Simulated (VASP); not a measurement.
# Ti (Pm-3m) in VASP: notebook

The runs below take Ti through single point, with PBE.

Everything below comes from runs of VASP 6.6.1. Logs are shortened: lines on timing, memory, paths and dates and some standing lists are left out, and cuts for length are marked.

## Step 1: The cell of the first run

The structure is cubic, space group Pm-3m (No. 221). Conventional cell: a = 2.596 Å, b = 2.596 Å, c = 2.596 Å, α = 90.00°, β = 90.00°, γ = 90.00°. Ti (site symmetry m-3m) has 6 Ti at 2.60 Å within 3.4 Å.

## Step 2: Single point, PBE (volume scaled by 0.95)

Input file INCAR:

```
SYSTEM = Ti
PREC = Accurate
ENCUT = 520
EDIFF = 1E-7
ISMEAR = -1
SIGMA = 0.05
LREAL = .FALSE.
LASPH = .TRUE.
NELM = 60
ALGO = Normal
ISIF = 2
LWAVE = .FALSE.
LCHARG = .FALSE.
GGA = PE
NBANDS = 12
```

Input file KPOINTS:

```
regular mesh
0
G
  15 15 15
  0 0 0
```

Input file POSCAR:

```
Ti
1.0
    2.5956982407      0.0000000000      0.0000000000
    0.0000000000      2.5956982407      0.0000000000
    0.0000000000      0.0000000000      2.5956982407
Ti
1
Direct
    0.0000000000      0.0000000000      0.0000000000
```

Potentials or basis: VASP PAW PBE potentials, release 64 (Ti_sv).

On the command line:

```
$ cat potpaw_PBE.64/Ti_sv/POTCAR > POTCAR
$ mpirun -np 1 vasp_std > vasp.out
```

OUTCAR:

```text
SYSTEM = Ti
   PREC = Accurate
   ENCUT = 520
   EDIFF = 1E-7
   ISMEAR = -1
   LREAL = .FALSE.
   LASPH = .TRUE.
   NELM = 60
   ISIF = 2
   GGA = PE

 ion  position               nearest neighbor table
   1  0.000  0.000  0.000-

  LATTYP: Found a simple cubic cell.
 ALAT       =     2.5956982407

  Lattice vectors:

 A1 = (   2.5956982407,   0.0000000000,   0.0000000000)
 A2 = (   0.0000000000,   2.5956982407,   0.0000000000)
 A3 = (   0.0000000000,   0.0000000000,   2.5956982407)

Analysis of symmetry for initial positions (statically):
=====================================================================
 Subroutine PRICEL returns:
 Original cell was already a primitive cell.

 Routine SETGRP: Setting up the symmetry group for a
 simple cubic supercell.

 Subroutine GETGRP returns: Found 48 space group operations
 (whereof 48 operations were pure point group operations)
 out of a pool of 48 trial point group operations.

The static configuration has the point symmetry O_h .

Analysis of symmetry for dynamics (positions and initial velocities):
=====================================================================
 Subroutine PRICEL returns:
 Original cell was already a primitive cell.

 Routine SETGRP: Setting up the symmetry group for a
 simple cubic supercell.

 Subroutine GETGRP returns: Found 48 space group operations
 (whereof 48 operations were pure point group operations)
 out of a pool of 48 trial point group operations.

The dynamic configuration has the point symmetry O_h .

 Subroutine INISYM returns: Found 48 space group operations
 (whereof 48 operations are pure point group operations),
 and found     1 'primitive' translations

----------------------------------------------------------------------------------------

                                     Primitive cell

  volume of cell :      17.4889

  direct lattice vectors                    reciprocal lattice vectors
     2.595698241  0.000000000  0.000000000     0.385252794  0.000000000  0.000000000
     0.000000000  2.595698241  0.000000000     0.000000000  0.385252794  0.000000000
     0.000000000  0.000000000  2.595698241     0.000000000  0.000000000  0.385252794

  length of vectors
     2.595698241  2.595698241  2.595698241     0.385252794  0.385252794  0.385252794

  position of ions in fractional coordinates (direct lattice)
     0.000000000  0.000000000  0.000000000

  ion indices of the primitive-cell ions
   primitive index   ion index
                 1           1

----------------------------------------------------------------------------------------

 KPOINTS: regular mesh

Automatic generation of k-mesh.
 Grid dimensions read from file:
 generate k-points for:   15   15   15

 Generating k-lattice:

  Cartesian coordinates                     Fractional coordinates (reciprocal lattice)
     0.025683520  0.000000000  0.000000000     0.066666667  0.000000000  0.000000000
     0.000000000  0.025683520  0.000000000     0.000000000  0.066666667  0.000000000
     0.000000000  0.000000000  0.025683520     0.000000000  0.000000000  0.066666667

  Length of vectors
     0.025683520  0.025683520  0.025683520

  Shift w.r.t. Gamma in fractional coordinates (k-lattice)
     0.000000000  0.000000000  0.000000000

 Subroutine IBZKPT returns following result:
 ===========================================

 Found    120 irreducible k-points:

 Following reciprocal coordinates:
            Coordinates               Weight
  0.000000  0.000000  0.000000      1.000000
  0.066667  0.000000  0.000000      6.000000
  0.133333  0.000000  0.000000      6.000000
  0.200000  0.000000  0.000000      6.000000
  0.266667  0.000000  0.000000      6.000000
  0.333333  0.000000  0.000000      6.000000
[... 16 lines left out ...]
  0.266667  0.200000  0.000000     24.000000
  0.333333  0.200000  0.000000     24.000000
 [... further k-points ...]
   k-points           NKPTS =    120   k-points in BZ     NKDIM =    120   number of bands    NBANDS=     12
   number of dos      NEDOS =    301   number of ions     NIONS =      1
   total plane-waves  NPLWV =   8000
   dimension x,y,z NGX =    20 NGY =   20 NGZ =   20
   dimension x,y,z NGXF=    40 NGYF=   40 NGZF=   40
   ions per type =               1
   NGX,Y,Z   is equivalent  to a cutoff of  12.81, 12.81, 12.81 a.u.
   NGXF,Y,Z  is equivalent  to a cutoff of  25.62, 25.62, 25.62 a.u.
 SYSTEM =  Ti
   PREC   = accura    normal or accurate (medium, high low for compatibility)
   ISTART =      0    job   : 0-new  1-cont  2-samecut
   ICHARG =      2    charge: 1-file 2-atom 10-const
   ISPIN  =      1    spin polarized calculation?
   LNONCOLLINEAR =      F non collinear calculations
   LSORBIT =      F    spin-orbit coupling
   LASPH  =      T    aspherical Exc in radial PAW
   ENCUT  =  520.0 eV  38.22 Ry    6.18 a.u.   4.83  4.83  4.83*2*pi/ulx,y,z
   NELM   =     60;   NELMIN=  2; NELMDL= -5     # of ELM steps
   EDIFF  = 0.1E-06   stopping-criterion for ELM
   LREAL  =      F    real-space projection
   EDIFFG = 0.1E-05   stopping-criterion for IOM
   NSW    =      0    number of steps for IOM
   IBRION =     -1    ionic relax: 0-MD 1-quasi-New 2-CG
   NFREE  =      0    steps in history (QN), initial steepest desc. (CG)
   ISIF   =      2    stress and relaxation
   ISYM   =      2    0-nonsym 1-usesym 2-fastsym
   POTIM  = 0.5000    time-step for ionic-motion
   TEBEG  =    0.0;   TEEND  =   0.0 temperature during run
   PSTRESS=    0.0 pullay stress
   NELECT =      12.0000    total number of electrons
   NUPDOWN=      -1.0000    fix difference up-down
   EMIN   =  10.00;   EMAX   =-10.00  energy-range for DOS
   EFERMI =   0.00;   METHOD = LEGACY
   ISMEAR =    -1;   SIGMA  =   0.05  broadening in eV -4-tet -1-fermi 0-gaus
   EFERMI_NEDOS =   21; number of points for ismear=-14 and -15
   IALGO  =     38    algorithm
   IMIX   =      4    mixing-type and parameters
     AMIX     =   0.40;   BMIX     =  1.00
     AMIX_MAG =   1.60;   BMIX_MAG =  1.00
  volume/ion in A,a.u.               =      17.49       118.02
  Fermi-wavevector in a.u.,A,eV,Ry     =   1.443935  2.728642 28.367452  2.084949
  Thomas-Fermi vector in A             =   2.562287
   LORBIT       =      0    0 simple, 1 ext, 2 COOP (PROOUT), +10 PAW based schemes
   GGA     = PE    functional components
   LHFCALC =     F    Hartree Fock is set to
   AEXX    =    0.0000 exact exchange contribution
   IVDW    =     0    specifies the selected vdW correction
   LEPSILON=     F    determine dielectric tensor
   LRPA    =     F    only Hartree local field effects (RPA)
 non-spin polarized calculation
  energy-cutoff  :      520.00
  volume of cell :       17.49
 maximum number of plane-waves:       487
 NGX is ok and might be reduce to    20
   NGX =  9   NGY =  9   NGZ =  9

 number of electron      11.9999999 magnetization

 Free energy of the ion-electron system (eV)
  ---------------------------------------------------
  ext. energy  EPLUGINS =         0.00000000
  ---------------------------------------------------
  free energy    TOTEN  =        -6.99633775 eV

  energy without entropy =       -6.97624511  energy(sigma->0) =       -6.98629143

 E-fermi :   8.0402     XC(G=0): -11.3572

 val. band max:        8.0298935428   @ k =   0.3333   0.3333   0.3333
 cond. band min:       8.0439503884   @ k =   0.4000   0.3333   0.2667
 fundamental gap:      0.0140568456
 Fermi energy:         8.0401536639

 k-point     1 :       0.0000    0.0000    0.0000
  band No.  band energies     occupation
      1     -48.4508      2.00000
      2     -24.1639      2.00000
      3     -24.1639      2.00000
      4     -24.1639      2.00000
      5       2.2422      2.00000
      6       6.6757      2.00000
      7       6.6757      2.00000
      8      12.1951      0.00000
      9      12.1951      0.00000
     10      12.1951      0.00000
     11      24.3039      0.00000
     12      24.3039      0.00000

 k-point     2 :       0.0667    0.0000    0.0000
  band No.  band energies     occupation
      1     -48.4444      2.00000
      2     -24.2092      2.00000
      3     -24.1600      2.00000
      4     -24.1600      2.00000
      5       2.3629      2.00000
      6       6.7057      2.00000
      7       6.7659      2.00000
      8      12.0901      0.00000
      9      12.0901      0.00000
     10      12.2028      0.00000
     11      23.3754      0.00000
     12      24.4989      0.00000

 k-point     3 :       0.1333    0.0000    0.0000
  band No.  band energies     occupation
      1     -48.4264      2.00000
      2     -24.3362      2.00000
      3     -24.1491      2.00000
      4     -24.1491      2.00000
      5       2.7127      2.00000
      6       6.7918      2.00000
      7       7.0222      2.00000
      8      11.8059      0.00000
      9      11.8059      0.00000
     10      12.2247      0.00000
     11      21.6022      0.00000
     12      25.0540      0.00000
[... 286 lines left out ...]
 k-point    23 :       0.2667    0.2000    0.0000
  band No.  band energies     occupation
      1     -48.3190      2.00000
      2     -24.6853      2.00000
      3     -24.4567      2.00000
      4     -24.0846      2.00000
      5       4.7538      2.00000
      6       7.4516      1.99998
      7       8.3911      0.00179
      8      10.3420      0.00000
      9      11.1030      0.00000
     10      11.6097      0.00000
     11      18.9550      0.00000
     12      21.7819      0.00000

 k-point    24 :       0.3333    0.2000    0.0000
  band No.  band energies     occupation
      1     -48.2897      2.00000
      2     -24.8747      2.00000
      3     -24.4349      2.00000
      4     -24.0672      2.00000
      5       5.3862      2.00000
      6       7.4979      1.99996
      7       8.5564      0.00007
      8      10.4872      0.00000
      9      10.7649      0.00000
     10      11.6554      0.00000
     11      17.5178      0.00000
     12      22.4761      0.00000

 [... further k-points ...]

------------------------ aborting loop because EDIFF is reached ----------------------------------------

  FORCE on cell =-STRESS in cart. coord.  units (eV):
  Direction    XX          YY          ZZ          XY          YZ          ZX
  --------------------------------------------------------------------------------------
  -------------------------------------------------------------------------------------
  Total        0.4529110      0.4529110      0.4529110      0.0000000      0.0000000      0.0000000
  in kB       41.4916604     41.4916604     41.4916604      0.0000000      0.0000000      0.0000000
  external PRESSURE =      41.4916604 kB  Pullay stress =       0.0000000 kB

 VOLUME and BASIS-vectors are now :
 -----------------------------------------------------------------------------
  energy-cutoff  :      520.00
  volume of cell :       17.49
      direct lattice vectors                 reciprocal lattice vectors
     2.595698241  0.000000000  0.000000000     0.385252794  0.000000000  0.000000000
     0.000000000  2.595698241  0.000000000     0.000000000  0.385252794  0.000000000
     0.000000000  0.000000000  2.595698241     0.000000000  0.000000000  0.385252794

 POSITION                                       TOTAL-FORCE (eV/Angst)
 -----------------------------------------------------------------------------------
      0.00000      0.00000      0.00000         0.000000      0.000000      0.000000
 -----------------------------------------------------------------------------------
    total drift:                                0.000000      0.000000      0.000000

  FREE ENERGIE OF THE ION-ELECTRON SYSTEM (eV)
  ---------------------------------------------------
  free  energy   TOTEN  =        -6.9963377545 eV

  energy  without entropy=       -6.9762451084  energy(sigma->0) =       -6.98629143
```

It took 8 s on 1 thread of Intel Xeon 6975P-C (Granite Rapids), shared host; peak memory 0.14 GiB.

What came out:

* Free energy: -6.9963 eV
* Pressure: 4.1 GPa
* Band gap on the k mesh: zero (band 6 reaches 8.72 eV, above the bottom of band 7 at 6.68 eV)

Levels at points of the mesh, in eV from the Fermi level:
| k point | band 4 | band 5 | band 6 | band 7 | band 8 | band 9 |
| --- | --- | --- | --- | --- | --- | --- |
| (0.00, 0.00, 0.00) | -32.20 | -5.80 | -1.36 | -1.36 | 4.15 | 4.15 |

## Step 3: Single point, PBE (volume scaled by 0.975)

Input file INCAR:

```
ALGO = Normal
EDIFF = 1E-6
ENCUT = 520
GGA = PE
ISIF = 2
ISMEAR = -1
LASPH = T
LCHARG = T
LELF = T
LREAL = F
LVHAR = T
LWAVE = F
NBANDS = 12
NELM = 80
PREC = Accurate
SIGMA = 0.05
```

Input file KPOINTS:

```
k-points
0
Gamma
  15 15 15
```

Input file POSCAR:

```
Ti
1.0
    2.6182706627      0.0000000000      0.0000000000
    0.0000000000      2.6182706627      0.0000000000
    0.0000000000      0.0000000000      2.6182706627
Ti
1
Direct
    0.0000000000      0.0000000000      0.0000000000
```

Potentials or basis: VASP PAW PBE potentials, release 64 (Ti_sv).

On the command line:

```
$ cat potpaw_PBE.64/Ti_sv/POTCAR > POTCAR
$ mpirun -np 1 vasp_std > vasp.out
```

Run time: 7.4 s. Hardware: 1 thread of Intel Xeon 6975P-C (Granite Rapids), shared host; peak memory 0.13 GiB.

The run converged. Its results:

| Property | Result |
| --- | --- |
| Free energy | -7.0052 eV |
| Pressure | 1.9 GPa |
| Band gap on the k mesh | zero (band 6 reaches 8.44 eV, above the bottom of band 7 at 6.46 eV) |

Levels at points of the mesh, in eV from the Fermi level:
| k point | band 2 | band 3 | band 4 | band 5 | band 6 | band 7 | band 8 | band 9 | band 10 | band 11 |
| --- | --- | --- | --- | --- | --- | --- | --- | --- | --- | --- |
| (0.00, 0.00, 0.00) | -32.27 | -32.27 | -32.27 | -5.74 | -1.31 | -1.31 | 4.04 | 4.04 | 4.04 | 15.97 |
